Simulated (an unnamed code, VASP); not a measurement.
# One calculation of K, two programs

```
K
1.0
     4.76044    0.00000    0.00000
    -2.38022    4.12267    0.00000
     0.00000    0.00000    7.79624
K
2
Direct
  0.33333 0.66667 0.25000
  0.66667 0.33333 0.75000
```

Alike in both runs: functional r2SCAN; k mesh 12 × 12 × 6; occupations gaussian, width 0.1 eV; no spin polarisation.

The unnamed code relaxed the structure, and its values are those at the end. VASP's run is a single point on that final structure, the one shown.

|  | VASP | unnamed code |
| --- | --- | --- |
| version | VASP 6.6.1 | unnamed code |
| potentials or method | VASP PAW PBE potentials, release 64 (K_sv) | scalar-relativistic, plane waves, PAW |
| plane-wave cutoff (eV) | 520 | 500 |
| valence electrons in the cell | 18 | 18 |

```csv
,VASP,unnamed code,unnamed code less VASP
gap on the k mesh at the Fermi level (eV),none,none,-
pressure (GPa),0.0,0.0,+0.02
```

VASP's potentials were made for PBE, not for r2SCAN. A gap of «none» marks a metal or a gap that the smearing closes.

Cost of the runs:

|  | unnamed code | VASP |
| --- | --- | --- |
| wall time | 44 s | not given |
| run on | 1 thread | 1 core |
| processor | Intel Xeon 6975P-C (Granite Rapids) | Intel Xeon Platinum 8488C (Sapphire Rapids) |
| launch command | `dft run input.yaml --threads 1 --pin off --max-ram 2560MiB --backend cpu --events-out ev --progress --plain --runs-dir out` | `mpirun -np 1 vasp_std > vasp.out` |

Each run was timed once on a host shared with other jobs, which can slow it. The unnamed code's time covers its whole relaxation, of 6 steps. The unnamed code was a development build. These times show the scale of the cost.
